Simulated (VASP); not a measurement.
# Sn (Imma) in VASP: single point with r2SCAN

Aim: the single point of Sn with r2SCAN.

All numbers are computed with VASP 6.6.1; they aren't measurements. Logs are shortened: lines on timing, memory, paths and dates and some standing lists are left out, and cuts for length are marked.

### 1 The cell of the first run

The structure is orthorhombic, space group Imma (No. 74). The conventional cell has a = 4.547 Å, b = 4.743 Å, c = 6.569 Å, α = 90.00°, β = 90.00°, γ = 90.00°. Within 3.7 Å of Sn (site symmetry mm2) lie 4 Sn at 2.83 to 2.86 Å.

### 2 Single point, r2SCAN (shear xy strain -4.2%)

The input, POSCAR:

```
Sn
1.0
   -0.0693021013      3.2844597792      3.2844597792
    3.2844597792     -0.0693021013      3.2844597792
    3.2151576778      3.2151576778      0.0000000000
Sn
2
Direct
   -0.0034571597     -0.0034571597      0.0034571597
    0.2534571597      0.2534571597      0.2465428403
```

The input, INCAR.step1:

```
SYSTEM = Sn
ALGO     = Normal         ! electronic algorithm
EDIFF    = 1E-5           ! SCF threshold, eV
ENCUT    = 550            ! plane-wave cutoff, eV
GGA      = PE             ! functional
GGA_COMPAT= .FALSE.      
ISMEAR   = -1             ! smearing method
LASPH    = .TRUE.         ! aspherical terms in the spheres
LCHARG   = .FALSE.        ! write CHGCAR
LREAL    = .FALSE.        ! projectors in reciprocal space
LWAVE    = .TRUE.         ! write WAVECAR
NBANDS   = 21             ! bands
NELM     = 120            ! most SCF steps
PREC     = Accurate       ! precision mode
SIGMA    = 0.02           ! smearing width, eV
```

The input, INCAR.step2:

```
SYSTEM = Sn
ALGO     = Normal         ! electronic algorithm
EDIFF    = 1E-6           ! SCF threshold, eV
ENCUT    = 550            ! plane-wave cutoff, eV
GGA_COMPAT= .FALSE.      
ISIF     = 2              ! what is computed and relaxed
ISMEAR   = -1             ! smearing method
ISTART   = 1            
LASPH    = .TRUE.         ! aspherical terms in the spheres
LCHARG   = .TRUE.         ! write CHGCAR
LELF     = .TRUE.         ! ELF
LMIXTAU  = .TRUE.       
LREAL    = .FALSE.        ! projectors in reciprocal space
LVHAR    = .TRUE.       
LWAVE    = .FALSE.        ! write WAVECAR
METAGGA  = R2SCAN         ! meta-GGA
NBANDS   = 21             ! bands
NELM     = 120            ! most SCF steps
PREC     = Accurate       ! precision mode
SIGMA    = 0.02           ! smearing width, eV
```

The input, KPOINTS:

```
k-points
0
G
  6 6 6
  0 0 0
```

Potentials or basis: VASP PAW PBE potentials, release 64 (Sn_d).

Started as:

```sh
$ cat potpaw_PBE.64/Sn_d/POTCAR > POTCAR
$ cp INCAR.step1 INCAR
$ mpirun -np 1 vasp_std > vasp.out
$ cp INCAR.step2 INCAR
$ mpirun -np 1 vasp_std > vasp.out
```

OUTCAR:

```text
SYSTEM = Sn
   EDIFF = 1E-6
   ENCUT = 550
   ISIF = 2
   ISMEAR = -1
   ISTART = 1
   LASPH = .TRUE.
   LREAL = .FALSE.
   METAGGA = R2SCAN
   NELM = 120
   PREC = Accurate

 ion  position               nearest neighbor table
   1  0.997  0.997  0.003-   2 2.83   2 2.83   2 2.86   2 2.86
   2  0.253  0.253  0.247-   1 2.83   1 2.83   1 2.86   1 2.86

  LATTYP: Found a body centered orthorhombic cell.
 ALAT       =     4.5469195931
 B/A-ratio  =     1.0431096128
 C/A-ratio  =     1.4446966620

  Lattice vectors:

 A1 = (   0.0693021013,  -3.2844597792,  -3.2844597792)
 A2 = (  -0.0693021014,   3.2844597791,  -3.2844597792)
 A3 = (   3.2844597792,  -0.0693021013,   3.2844597792)

Analysis of symmetry for initial positions (statically):
=====================================================================
 Subroutine PRICEL returns:
 Original cell was already a primitive cell.

 Routine SETGRP: Setting up the symmetry group for a
 body centered orthorhombic supercell.

 Subroutine GETGRP returns: Found  8 space group operations
 (whereof  4 operations were pure point group operations)
 out of a pool of  8 trial point group operations.

The static configuration has the point symmetry C_2v.
 The point group associated with its full space group is D_2h.

Analysis of symmetry for dynamics (positions and initial velocities):
=====================================================================
 Subroutine PRICEL returns:
 Original cell was already a primitive cell.

 Routine SETGRP: Setting up the symmetry group for a
 body centered orthorhombic supercell.

 Subroutine GETGRP returns: Found  8 space group operations
 (whereof  4 operations were pure point group operations)
 out of a pool of  8 trial point group operations.

The dynamic configuration has the point symmetry C_2v.
 The point group associated with its full space group is D_2h.

 Subroutine INISYM returns: Found  8 space group operations
 (whereof  4 operations are pure point group operations),
 and found     1 'primitive' translations

----------------------------------------------------------------------------------------

                                     Primitive cell

  volume of cell :      70.8318

  direct lattice vectors                    reciprocal lattice vectors
    -0.069302101  3.284459779  3.284459779    -0.149086315  0.149086315  0.152232036
     3.284459779 -0.069302101  3.284459779     0.149086315 -0.149086315  0.152232036
     3.215157678  3.215157678  0.000000000     0.155513368  0.155513368 -0.152232036

  length of vectors
     4.645444528  4.645444528  4.546919593     0.260053940  0.260053940  0.267475996

  position of ions in fractional coordinates (direct lattice)
     0.996542840  0.996542840  0.003457160
     0.253457160  0.253457160  0.246542840

  ion indices of the primitive-cell ions
   primitive index   ion index
                 1           1
                 2           2

----------------------------------------------------------------------------------------

 KPOINTS: k-points

Automatic generation of k-mesh.
 Grid dimensions read from file:
 generate k-points for:    6    6    6

 Generating k-lattice:

  Cartesian coordinates                     Fractional coordinates (reciprocal lattice)
    -0.024847719  0.024847719  0.025372006     0.166666667 -0.000000000  0.000000000
     0.024847719 -0.024847719  0.025372006    -0.000000000  0.166666667  0.000000000
     0.025918895  0.025918895 -0.025372006     0.000000000  0.000000000  0.166666667

  Length of vectors
     0.043342323  0.043342323  0.044579333

  Shift w.r.t. Gamma in fractional coordinates (k-lattice)
     0.000000000  0.000000000  0.000000000

 Subroutine IBZKPT returns following result:
 ===========================================

 Found     46 irreducible k-points:

 Following reciprocal coordinates:
            Coordinates               Weight
  0.000000  0.000000  0.000000      1.000000
  0.166667 -0.000000  0.000000      4.000000
  0.333333  0.000000  0.000000      4.000000
  0.500000 -0.000000  0.000000      2.000000
  0.166667  0.166667  0.000000      2.000000
  0.333333  0.166667  0.000000      4.000000
[... 16 lines left out ...]
 -0.166667  0.333333  0.166667      4.000000
  0.500000  0.500000  0.166667      4.000000
 [... further k-points ...]
   k-points           NKPTS =     46   k-points in BZ     NKDIM =     46   number of bands    NBANDS=     21
   number of dos      NEDOS =    301   number of ions     NIONS =      2
   total plane-waves  NPLWV =  46656
   dimension x,y,z NGX =    36 NGY =   36 NGZ =   36
   dimension x,y,z NGXF=    72 NGYF=   72 NGZF=   72
   ions per type =               2
   NGX,Y,Z   is equivalent  to a cutoff of  12.88, 12.88, 13.16 a.u.
   NGXF,Y,Z  is equivalent  to a cutoff of  25.77, 25.77, 26.32 a.u.
 SYSTEM =  Sn
   PREC   = accura    normal or accurate (medium, high low for compatibility)
   ISTART =      1    job   : 0-new  1-cont  2-samecut
   ICHARG =      0    charge: 1-file 2-atom 10-const
   ISPIN  =      1    spin polarized calculation?
   LNONCOLLINEAR =      F non collinear calculations
   LSORBIT =      F    spin-orbit coupling
   LASPH  =      T    aspherical Exc in radial PAW
   ENCUT  =  550.0 eV  40.42 Ry    6.36 a.u.   8.88  8.88  8.69*2*pi/ulx,y,z
   NELM   =    120;   NELMIN=  2; NELMDL=  0     # of ELM steps
   EDIFF  = 0.1E-05   stopping-criterion for ELM
   LREAL  =      F    real-space projection
   EDIFFG = 0.1E-04   stopping-criterion for IOM
   NSW    =      0    number of steps for IOM
   IBRION =     -1    ionic relax: 0-MD 1-quasi-New 2-CG
   NFREE  =      0    steps in history (QN), initial steepest desc. (CG)
   ISIF   =      2    stress and relaxation
   ISYM   =      2    0-nonsym 1-usesym 2-fastsym
   POTIM  = 0.5000    time-step for ionic-motion
   TEBEG  =    0.0;   TEEND  =   0.0 temperature during run
   PSTRESS=    0.0 pullay stress
   NELECT =      28.0000    total number of electrons
   NUPDOWN=      -1.0000    fix difference up-down
   EMIN   =  10.00;   EMAX   =-10.00  energy-range for DOS
   EFERMI =   0.00;   METHOD = LEGACY
   ISMEAR =    -1;   SIGMA  =   0.02  broadening in eV -4-tet -1-fermi 0-gaus
   EFERMI_NEDOS =   21; number of points for ismear=-14 and -15
   IALGO  =     38    algorithm
   IMIX   =      4    mixing-type and parameters
     AMIX     =   0.40;   BMIX     =  1.00
     AMIX_MAG =   1.60;   BMIX_MAG =  1.00
  volume/ion in A,a.u.               =      35.42       239.00
  Fermi-wavevector in a.u.,A,eV,Ry     =   1.201484  2.270476 19.640881  1.443564
  Thomas-Fermi vector in A             =   2.337292
   LORBIT       =      0    0 simple, 1 ext, 2 COOP (PROOUT), +10 PAW based schemes
   METAGGA = R2SCAN    functional components
   LHFCALC =     F    Hartree Fock is set to
   AEXX    =    0.0000 exact exchange contribution
   IVDW    =     0    specifies the selected vdW correction
   LEPSILON=     F    determine dielectric tensor
   LRPA    =     F    only Hartree local field effects (RPA)
 non-spin polarized calculation
  energy-cutoff  :      550.00
  volume of cell :       70.83
 maximum number of plane-waves:      2098
   NGX = 17   NGY = 17   NGZ = 17

 number of electron      28.0000002 magnetization

 Free energy of the ion-electron system (eV)
  ---------------------------------------------------
  ext. energy  EPLUGINS =         0.00000000
  ---------------------------------------------------
  free energy    TOTEN  =       -49.45355007 eV

  energy without entropy =      -49.45320488  energy(sigma->0) =      -49.45337747

 E-fermi :   5.0783     XC(G=0):  -9.4200

 val. band max:        5.0716515835   @ k =   0.0000   0.0000   0.5000
 cond. band min:       5.1981265818   @ k =   0.0000   0.0000   0.0000
 fundamental gap:      0.1264749982
 Fermi energy:         5.0782590367

 k-point     1 :       0.0000    0.0000    0.0000
  band No.  band energies     occupation
      1     -17.1455      2.00000
      2     -17.1245      2.00000
      3     -17.1019      2.00000
      4     -17.0631      2.00000
      5     -17.0614      2.00000
      6     -16.7927      2.00000
[... 13 lines left out ...]
     20      13.3779      0.00000
     21      13.3987      0.00000

 k-point     2 :       0.1667   -0.0000    0.0000
  band No.  band energies     occupation
      1     -17.1575      2.00000
      2     -17.1378      2.00000
      3     -17.1048      2.00000
      4     -17.0417      2.00000
      5     -17.0409      2.00000
      6     -16.7989      2.00000
[... 13 lines left out ...]
     20      12.3620      0.00000
     21      12.5482      0.00000

 k-point     3 :       0.3333    0.0000    0.0000
  band No.  band energies     occupation
      1     -17.1710      2.00000
      2     -17.1546      2.00000
      3     -17.1022      2.00000
      4     -17.0204      2.00000
      5     -17.0113      2.00000
      6     -16.8120      2.00000
[... 13 lines left out ...]
     20      12.6853      0.00000
     21      13.0336      0.00000

 k-point     4 :       0.5000   -0.0000    0.0000
  band No.  band energies     occupation
      1     -17.1751      2.00000
      2     -17.1600      2.00000
      3     -17.1006      2.00000
      4     -17.0152      2.00000
      5     -17.0001      2.00000
      6     -16.8212      2.00000
[... 13 lines left out ...]
     20      14.1424      0.00000
     21      14.2695      0.00000

 k-point     5 :       0.1667    0.1667    0.0000
  band No.  band energies     occupation
      1     -17.1571      2.00000
      2     -17.1318      2.00000
      3     -17.1188      2.00000
      4     -17.0402      2.00000
      5     -17.0156      2.00000
      6     -16.8392      2.00000
[... 13 lines left out ...]
     20      12.1517      0.00000
     21      13.7228      0.00000
[... 382 lines left out ...]
     20      13.5285      0.00000
     21      15.3194      0.00000

 k-point    22 :      -0.3333    0.3333    0.1667
  band No.  band energies     occupation
      1     -17.1947      2.00000
      2     -17.1841      2.00000
      3     -17.0360      2.00000
      4     -16.9705      2.00000
      5     -16.9331      2.00000
      6     -16.9170      2.00000
[... 13 lines left out ...]
     20      14.9827      0.00000
     21      15.3430      0.00000

 k-point    23 :      -0.1667    0.3333    0.1667
  band No.  band energies     occupation
      1     -17.1837      2.00000
      2     -17.1827      2.00000
      3     -17.0648      2.00000
      4     -16.9943      2.00000
      5     -16.9428      2.00000
      6     -16.9094      2.00000
[... 13 lines left out ...]
     20      13.1539      0.00000
     21      15.1417      0.00000

 k-point    24 :       0.5000    0.5000    0.1667
  band No.  band energies     occupation
      1     -17.1940      2.00000
      2     -17.1571      2.00000
      3     -17.0616      2.00000
      4     -16.9749      2.00000
      5     -16.9473      2.00000
      6     -16.8894      2.00000
[... 13 lines left out ...]
     20      14.7918      0.00000
     21      15.1059      0.00000

 [... further k-points ...]

------------------------ aborting loop because EDIFF is reached ----------------------------------------

  FORCE on cell =-STRESS in cart. coord.  units (eV):
  Direction    XX          YY          ZZ          XY          YZ          ZX
  --------------------------------------------------------------------------------------
  -------------------------------------------------------------------------------------
  Total        0.0199993      0.0199993     -0.0377660      0.5347825     -0.0000000     -0.0000000
  in kB        0.4523735      0.4523735     -0.8542460     12.0964896     -0.0000000     -0.0000000
  external PRESSURE =       0.0168336 kB  Pullay stress =       0.0000000 kB

 VOLUME and BASIS-vectors are now :
 -----------------------------------------------------------------------------
  energy-cutoff  :      550.00
  volume of cell :       70.83
      direct lattice vectors                 reciprocal lattice vectors
    -0.069302101  3.284459779  3.284459779    -0.149086315  0.149086315  0.152232036
     3.284459779 -0.069302101  3.284459779     0.149086315 -0.149086315  0.152232036
     3.215157678  3.215157678  0.000000000     0.155513368  0.155513368 -0.152232036

 POSITION                                       TOTAL-FORCE (eV/Angst)
 -----------------------------------------------------------------------------------
      3.21516      3.21516      6.54621         0.000000      0.000000      0.000122
      1.60758      1.60758      1.66494        -0.000000     -0.000000     -0.000122
 -----------------------------------------------------------------------------------
    total drift:                               -0.000000     -0.000000      0.000000

  FREE ENERGIE OF THE ION-ELECTRON SYSTEM (eV)
  ---------------------------------------------------
  free  energy   TOTEN  =       -49.4535500694 eV

  energy  without entropy=      -49.4532048753  energy(sigma->0) =      -49.45337747
```

Run time: 3.4 min. Hardware: 1 thread of Intel Xeon 8481C, shared host; peak memory 0.24 GiB.

What came out:

```
Free energy            : -49.4536 eV
Pressure               : 0.0 GPa
Band gap on the k mesh : zero (bands 14 and 15 overlap by 0.13 eV)
```

Stress tensor (GPa, compression positive):
```
 0.05  1.21  0.00
 1.21  0.05  0.00
 0.00  0.00 -0.09
```

Levels at points of the mesh, in eV from the Fermi level:
```csv
k point,band 12,band 13,band 14,band 15,band 16,band 17
"(0.00, 0.00, 0.00)",-0.54,-0.03,0.12,0.31,2.23,2.39
"(0.50, 0.00, 0.00)",-6.36,-1.06,-0.92,0.38,3.54,3.57
"(0.50, 0.50, 0.00)",-7.54,-2.62,-2.22,0.79,1.39,7.93
"(0.00, 0.00, 0.50)",-6.30,-1.23,-1.11,-0.01,3.40,3.42
"(0.50, 0.00, 0.50)",-7.60,-2.43,-2.43,1.08,1.08,7.95
```

Caveat: the cell differs from its parent crystal (shear xy strain -4.2%); the PAW data sets were made with another functional, which shifts forces and pressure a little; spin-orbit coupling is left out, which moves the levels of the heavy elements.

The gap in the log of VASP goes by the Fermi energy; the results here count the filled bands.